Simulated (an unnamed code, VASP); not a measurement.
One calculation of HfW, two programs

```
Hf W
1.0
     0.00000    2.93043    2.93043
     2.93043    0.00000    2.93043
     2.93043    2.93043    0.00000
Hf W
1 1
Direct
  0.75000 0.75000 0.75000
  0.00000 0.00000 0.00000
```

Alike in both runs: task relaxation of cell and atoms; functional PBE; k mesh 6 × 6 × 6; occupations gaussian, width 0.1 eV; no spin polarisation.

|  | VASP | unnamed code |
| --- | --- | --- |
| version | VASP 6.6.1 | unnamed code |
| potentials or method | VASP PAW PBE potentials, release 64 (Hf_pv, W_sv) | scalar-relativistic, plane waves, PAW |
| plane-wave cutoff (eV) | 600 | 420 |
| valence electrons in the cell | 24 | 40 |

The unnamed code gave:

- gap on the k mesh at the Fermi level, each at its own relaxed structure (eV): none
- relaxed volume (Å³/atom): 29.03
- relaxed length of the cell vector where the two differ most in proportion (Å): 4.346

Question: Which values does VASP return?

Answer: gap on the k mesh at the Fermi level, each at its own relaxed structure (eV): none; relaxed volume (Å³/atom): 28.94; relaxed length of the cell vector where the two differ most in proportion (Å): 4.342.

A gap of «none» marks a metal or a gap that the smearing closes. VASP's potentials hold 24 valence electrons a cell and the unnamed code's 40, so a difference there can come from the potentials and not from the codes.

Spin-orbit coupling is off throughout. Noted on VASP's run: the volume moved by over 15 %.

Time and hardware:

|  | VASP | unnamed code |
| --- | --- | --- |
| wall time | not given | 8.1 s |
| run on | 1 core | 1 thread |
| processor | Intel Xeon 8259CL | Arm Neoverse V1 |
| launch command | `mpirun -np 1 vasp_std > vasp.out` | `dft run input.yaml --threads 1 --pin off --max-ram 2048MiB --backend cpu --events-out ev --progress --plain --runs-dir out` |

Each run was timed once on a shared host, so it is rough. The unnamed code's time covers its whole relaxation, of 3 steps. The unnamed code was a development build. These times show the scale of the cost.
